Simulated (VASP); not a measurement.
A run of VASP 6.6.1:

Contents of INCAR:

```
SYSTEM = In2Se
PREC     = Accurate       ! precision mode
ENCUT    = 500            ! plane-wave cutoff, eV
EDIFF    = 1E-6           ! SCF threshold, eV
ISMEAR   = 0              ! smearing method
SIGMA    = 0.05           ! smearing width, eV
LREAL    = .FALSE.        ! projectors in reciprocal space
LASPH    = .TRUE.         ! aspherical terms in the spheres
NELM     = 120            ! most SCF steps
ALGO     = Normal         ! electronic algorithm
ISIF     = 2              ! what is computed and relaxed
LWAVE    = .FALSE.        ! write WAVECAR
LCHARG   = .TRUE.         ! write CHGCAR
GGA      = PE             ! functional
LELF     = .TRUE.         ! ELF
LVHAR    = .TRUE.       
NBANDS   = 23             ! bands
GGA_COMPAT= .FALSE.
```

KPOINTS

```
regular mesh
0
G
  4 4 4
  0 0 0
```

File POSCAR:

```
In2Se
1.0
    0.0000000000      3.2850433668      3.2850433668
    3.2850433668      0.0000000000      3.2850433668
    3.2850433668      3.2850433668      0.0000000000
Se In
1 2
Direct
    0.0000000000      0.0000000000      0.0000000000
    0.2500000000      0.2500000000      0.2500000000
    0.7500000000      0.7500000000      0.7500000000
```

Potentials or basis: VASP PAW PBE potentials, release 64 (Se, In_d).

Launch:

```bash
$ cat potpaw_PBE.64/Se/POTCAR potpaw_PBE.64/In_d/POTCAR > POTCAR
$ mpirun -np 1 vasp_std > vasp.out
```

Hardware: 1 thread of AMD EPYC 7R43 64-Core Processor (Zen 3), on a shared host.

Task: How long does it take, and how much memory?

Result: Wall time 23 s on 1 thread of AMD EPYC 7R43 64-Core Processor (Zen 3) (shared host), peak memory 0.17 GiB. Counts: scf iterations 12, k points 8.
